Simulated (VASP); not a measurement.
# EuNb2C2 (P6/mmm) in VASP: single point with PBE

Aim: the single point of EuNb2C2 with PBE.

All numbers are computed with VASP 6.6.1; they aren't measurements. Logs are shortened: lines on timing, memory, paths and dates and some standing lists are left out, and cuts for length are marked.

### Step 1. The cell of the first run

It takes space group P6/mmm (No. 191, hexagonal). The conventional cell has a = 3.535 Å, b = 3.535 Å, c = 8.074 Å, α = 90.00°, β = 90.00°, γ = 120.00°. Eu (site symmetry 6/mmm) has 2 Nb at 2.40 Å within 3.2 Å. Within 3.2 Å of Nb (site symmetry 6mm) lie 1 Eu at 2.40 Å and 6 C at 2.61 Å. C (site symmetry -6m2) has 3 C at 2.04 Å and 6 Nb at 2.61 Å within 2.7 Å.

### Step 2. Single point, PBE, collinear spin, ferromagnetic start

Contents of INCAR:

```
SYSTEM = EuNb2C2
PREC = Accurate
ENCUT = 520
EDIFF = 1E-7
ISMEAR = 0
SIGMA = 0.1
LREAL = .FALSE.
LASPH = .TRUE.
NELM = 150
ALGO = Normal
ISIF = 2
LWAVE = .FALSE.
LCHARG = .FALSE.
ISPIN = 2
MAGMOM = 7 0 0 0 0
LORBIT = 11
LMAXMIX = 6
GGA = PE
NBANDS = 38
```

Contents of KPOINTS:

```
Automatic mesh
0
G
  6 6 2
  0 0 0
```

Contents of POSCAR:

```
EuNb2C2
1.0
    3.5349097200      0.0000000000      0.0000000000
   -1.7674548600      3.0613216200      0.0000000000
    0.0000000000      0.0000000000      8.0739970600
Eu Nb C
1 2 2
Direct
    0.0000000000      0.0000000000      0.5000000000
    0.0000000000      0.0000000000      0.2024671700
    0.0000000000      0.0000000000      0.7975328300
    0.3333333300      0.6666666700      0.0000000000
    0.6666666700      0.3333333300      0.0000000000
```

Potentials or basis: VASP PAW PBE potentials, release 64 (Eu, Nb_sv, C).

Started as:

```sh
cat potpaw_PBE.64/Eu/POTCAR potpaw_PBE.64/Nb_sv/POTCAR potpaw_PBE.64/C/POTCAR > POTCAR
mpirun -np 1 vasp_std > vasp.out
```

OUTCAR:

```text
SYSTEM = EuNb2C2
   PREC = Accurate
   ENCUT = 520
   EDIFF = 1E-7
   ISMEAR = 0
   LREAL = .FALSE.
   LASPH = .TRUE.
   NELM = 150
   ISIF = 2
   ISPIN = 2
   LORBIT = 11
   GGA = PE

 ion  position               nearest neighbor table
   1  0.000  0.000  0.500-   2 2.40   3 2.40
   2  0.000  0.000  0.202-   1 2.40
   3  0.000  0.000  0.798-   1 2.40
   4  0.333  0.667  0.000-   5 2.04   5 2.04   5 2.04
   5  0.667  0.333  0.000-   4 2.04   4 2.04   4 2.04

  LATTYP: Found a hexagonal cell.
 ALAT       =     3.5349097200
 C/A-ratio  =     2.2840744742

  Lattice vectors:

 A1 = (   3.5349097200,   0.0000000000,   0.0000000000)
 A2 = (  -1.7674548600,   3.0613216200,   0.0000000000)
 A3 = (   0.0000000000,   0.0000000000,   8.0739970600)

Analysis of symmetry for initial positions (statically):
=====================================================================
 Subroutine PRICEL returns:
 Original cell was already a primitive cell.

 Routine SETGRP: Setting up the symmetry group for a
 hexagonal supercell.

 Subroutine GETGRP returns: Found 24 space group operations
 (whereof 24 operations were pure point group operations)
 out of a pool of 24 trial point group operations.

The static configuration has the point symmetry D_6h.

Analysis of symmetry for dynamics (positions and initial velocities):
=====================================================================
 Subroutine PRICEL returns:
 Original cell was already a primitive cell.

 Routine SETGRP: Setting up the symmetry group for a
 hexagonal supercell.

 Subroutine GETGRP returns: Found 24 space group operations
 (whereof 24 operations were pure point group operations)
 out of a pool of 24 trial point group operations.

The dynamic configuration has the point symmetry D_6h.

Analysis of structural, dynamic, and magnetic symmetry:
=====================================================================
 Subroutine PRICEL returns:
 Original cell was already a primitive cell.

 Routine SETGRP: Setting up the symmetry group for a
 hexagonal supercell.

 Subroutine GETGRP returns: Found 24 space group operations
 (whereof 24 operations were pure point group operations)
 out of a pool of 24 trial point group operations.

The overall configuration has the point symmetry D_6h.

 Subroutine INISYM returns: Found 24 space group operations
 (whereof 24 operations are pure point group operations),
 and found     1 'primitive' translations

----------------------------------------------------------------------------------------

                                     Primitive cell

  volume of cell :      87.3727

  direct lattice vectors                    reciprocal lattice vectors
     3.534909720  0.000000000  0.000000000     0.282892656  0.163328151  0.000000000
    -1.767454860  3.061321620  0.000000000     0.000000000  0.326656302  0.000000000
     0.000000000  0.000000000  8.073997060     0.000000000  0.000000000  0.123854392

  length of vectors
     3.534909720  3.534909722  8.073997060     0.326656302  0.326656302  0.123854392

  position of ions in fractional coordinates (direct lattice)
     0.000000000  0.000000000  0.500000000
     0.000000000  0.000000000  0.202467170
     0.000000000  0.000000000  0.797532830
     0.333333330  0.666666670  0.000000000
     0.666666670  0.333333330  0.000000000

  ion indices of the primitive-cell ions
   primitive index   ion index
                 1           1
                 2           2
                 3           3
                 4           4
                 5           5

----------------------------------------------------------------------------------------

 KPOINTS: Automatic mesh
[... 27 lines left out ...]
  0.333333  0.000000  0.000000      6.000000
  0.500000  0.000000  0.000000      3.000000
  0.166667  0.166667  0.000000      6.000000
  0.333333  0.166667  0.000000     12.000000
  0.333333  0.333333  0.000000      2.000000
  0.000000  0.000000  0.500000      1.000000
  0.166667  0.000000  0.500000      6.000000
  0.333333  0.000000  0.500000      6.000000
  0.500000  0.000000  0.500000      3.000000
  0.166667  0.166667  0.500000      6.000000
  0.333333  0.166667  0.500000     12.000000
  0.333333  0.333333  0.500000      2.000000
   k-points           NKPTS =     14   k-points in BZ     NKDIM =     14   number of bands    NBANDS=     38
   number of dos      NEDOS =    301   number of ions     NIONS =      5
   total plane-waves  NPLWV =  47040
   dimension x,y,z NGX =    28 NGY =   28 NGZ =   60
   dimension x,y,z NGXF=    56 NGYF=   56 NGZF=  120
   ions per type =               1   2   2
   NGX,Y,Z   is equivalent  to a cutoff of  13.17, 13.17, 12.35 a.u.
   NGXF,Y,Z  is equivalent  to a cutoff of  26.34, 26.34, 24.71 a.u.
 SYSTEM =  EuNb2C2
   PREC   = accura    normal or accurate (medium, high low for compatibility)
   ISTART =      0    job   : 0-new  1-cont  2-samecut
   ICHARG =      2    charge: 1-file 2-atom 10-const
   ISPIN  =      2    spin polarized calculation?
   LNONCOLLINEAR =      F non collinear calculations
   LSORBIT =      F    spin-orbit coupling
   LASPH  =      T    aspherical Exc in radial PAW
   ENCUT  =  520.0 eV  38.22 Ry    6.18 a.u.   6.57  6.57 15.01*2*pi/ulx,y,z
   NELM   =    150;   NELMIN=  2; NELMDL= -5     # of ELM steps
   EDIFF  = 0.1E-06   stopping-criterion for ELM
   LREAL  =      F    real-space projection
   EDIFFG = 0.1E-05   stopping-criterion for IOM
   NSW    =      0    number of steps for IOM
   IBRION =     -1    ionic relax: 0-MD 1-quasi-New 2-CG
   NFREE  =      0    steps in history (QN), initial steepest desc. (CG)
   ISIF   =      2    stress and relaxation
   ISYM   =      2    0-nonsym 1-usesym 2-fastsym
   POTIM  = 0.5000    time-step for ionic-motion
   TEBEG  =    0.0;   TEEND  =   0.0 temperature during run
   PSTRESS=    0.0 pullay stress
   NELECT =      51.0000    total number of electrons
   NUPDOWN=      -1.0000    fix difference up-down
   EMIN   =  10.00;   EMAX   =-10.00  energy-range for DOS
   EFERMI =   0.00;   METHOD = LEGACY
   ISMEAR =     0;   SIGMA  =   0.10  broadening in eV -4-tet -1-fermi 0-gaus
   EFERMI_NEDOS =   21; number of points for ismear=-14 and -15
   IALGO  =     38    algorithm
   IMIX   =      4    mixing-type and parameters
     AMIX     =   0.40;   BMIX     =  1.00
     AMIX_MAG =   1.60;   BMIX_MAG =  1.00
  volume/ion in A,a.u.               =      17.47       117.92
  Fermi-wavevector in a.u.,A,eV,Ry     =   1.368169  2.585464 25.468544  1.871885
  Thomas-Fermi vector in A             =   2.494156
   LORBIT       =     11    0 simple, 1 ext, 2 COOP (PROOUT), +10 PAW based schemes
   GGA     = PE    functional components
   LHFCALC =     F    Hartree Fock is set to
   AEXX    =    0.0000 exact exchange contribution
   IVDW    =     0    specifies the selected vdW correction
   LEPSILON=     F    determine dielectric tensor
   LRPA    =     F    only Hartree local field effects (RPA)
 spin polarized calculation
 Gauss-broadening in eV      SIGMA  =   0.10
  energy-cutoff  :      520.00
  volume of cell :       87.37
 maximum number of plane-waves:      2406
 NGX is ok and might be reduce to    28
   NGX = 13   NGY = 13   NGZ = 31

 number of electron      51.0000001 magnetization       7.6834016

 Free energy of the ion-electron system (eV)
  ---------------------------------------------------
  ext. energy  EPLUGINS =         0.00000000
  ---------------------------------------------------
  free energy    TOTEN  =       -42.28425383 eV

  energy without entropy =      -42.26072169  energy(sigma->0) =      -42.27248776

 E-fermi :   6.9662     XC(G=0): -11.2386

 val. band max:        6.9565673965   @ k =   0.5000   0.0000   0.5000
 cond. band min:       6.9683697677   @ k =   0.0000   0.0000   0.0000
 fundamental gap:      0.0118023712
 Fermi energy:         6.9662443400

 spin component 1

 k-point     1 :       0.0000    0.0000    0.0000
  band No.  band energies     occupation
      1     -48.5407      1.00000
      2     -48.5279      1.00000
      3     -34.4788      1.00000
      4     -24.8512      1.00000
      5     -24.7083      1.00000
      6     -24.5059      1.00000
[... 549 lines left out ...]
     36       9.7375      0.00000
     37      10.4256      0.00000
 Fermi energy:         6.9662443400

 spin component 2

 k-point     1 :       0.0000    0.0000    0.0000
  band No.  band energies     occupation
      1     -48.3850      1.00000
      2     -48.3732      1.00000
      3     -31.4252      1.00000
      4     -24.5036      1.00000
      5     -24.3871      1.00000
      6     -24.3871      1.00000
[... 549 lines left out ...]
     36      11.2780      0.00000
     37      11.3976      0.00000
 [bands above 37 left out]

------------------------ aborting loop because EDIFF is reached ----------------------------------------

  FORCE on cell =-STRESS in cart. coord.  units (eV):
  Direction    XX          YY          ZZ          XY          YZ          ZX
  --------------------------------------------------------------------------------------
  -------------------------------------------------------------------------------------
  Total      -12.3678146    -12.3678146      1.6084851      0.0000000      0.0000000      0.0000000
  in kB     -226.7919714   -226.7919717     29.4952275      0.0000000      0.0000000      0.0000000
  external PRESSURE =    -141.3629052 kB  Pullay stress =       0.0000000 kB

 VOLUME and BASIS-vectors are now :
 -----------------------------------------------------------------------------
  energy-cutoff  :      520.00
  volume of cell :       87.37
      direct lattice vectors                 reciprocal lattice vectors
     3.534909720  0.000000000  0.000000000     0.282892656  0.163328151  0.000000000
    -1.767454860  3.061321620  0.000000000     0.000000000  0.326656302  0.000000000
     0.000000000  0.000000000  8.073997060     0.000000000  0.000000000  0.123854392

 POSITION                                       TOTAL-FORCE (eV/Angst)
 -----------------------------------------------------------------------------------
      0.00000      0.00000      4.03700         0.000000      0.000000      0.000000
      0.00000      0.00000      1.63472         0.000000     -0.000000     -5.773673
      0.00000      0.00000      6.43928         0.000000      0.000000      5.773673
     -0.00000      2.04088      0.00000         0.000000     -0.000000     -0.000000
      1.76745      1.02044      0.00000        -0.000000      0.000000      0.000000
 -----------------------------------------------------------------------------------
    total drift:                               -0.000000     -0.000000      0.000000

  FREE ENERGIE OF THE ION-ELECTRON SYSTEM (eV)
  ---------------------------------------------------
  free  energy   TOTEN  =       -42.2842538293 eV

  energy  without entropy=      -42.2607216935  energy(sigma->0) =      -42.27248776

 total charge

# of ion       s       p       d       f       tot
--------------------------------------------------
    1        2.091   5.672   0.941   6.502  15.206
    2        2.118   5.965   2.522   0.000  10.606
    3        2.118   5.965   2.522   0.000  10.606
    4        0.921   1.194   0.000   0.000   2.115
    5        0.921   1.194   0.000   0.000   2.115
--------------------------------------------------
tot          8.169  19.991   5.986   6.502  40.647

 magnetization (x)

# of ion       s       p       d       f       tot
--------------------------------------------------
    1        0.030  -0.091   0.385   6.395   6.719
    2        0.009   0.008   0.230   0.000   0.247
    3        0.009   0.008   0.230   0.000   0.247
    4        0.002   0.010   0.000   0.000   0.012
    5        0.002   0.010   0.000   0.000   0.012
--------------------------------------------------
tot          0.053  -0.057   0.845   6.395   7.237
```

It took 8.1 min on 1 thread of Intel Xeon Platinum 8488C (Sapphire Rapids), shared host; peak memory 0.3 GiB.

Results:

```yaml
Free_energy: -42.2843 eV
Pressure: -14.1 GPa
Largest_force: 5.774 eV/Å
Net_moment: 7.68 μB per cell
Site_moments: Eu +6.72; Nb +0.25; C +0.01 μB
Valence_electrons_inside_the_program's_atomic_spheres: Eu 15.21; Nb 10.61; C 2.12
```

Forces on the atoms (eV/Å):
```
Eu   0.000  0.000  0.000
Nb   0.000  0.000 -5.774
Nb   0.000  0.000  5.774
C    0.000  0.000  0.000
C    0.000  0.000  0.000
```

Stress tensor (GPa, compression positive):
```
-22.68   0.00   0.00
  0.00 -22.68   0.00
  0.00   0.00   2.95
```

Caveat: the k points lie up to 0.39 Å⁻¹ apart; spin-orbit coupling is left out, which moves the levels of the heavy elements; without U or exact exchange the f levels are misplaced, which can close gaps and shift moments and volumes; forces of over 1 eV/Å act on the atoms, so gaps and moduli don't describe the material at rest. The state reached can hang on the start; a lower one may exist.
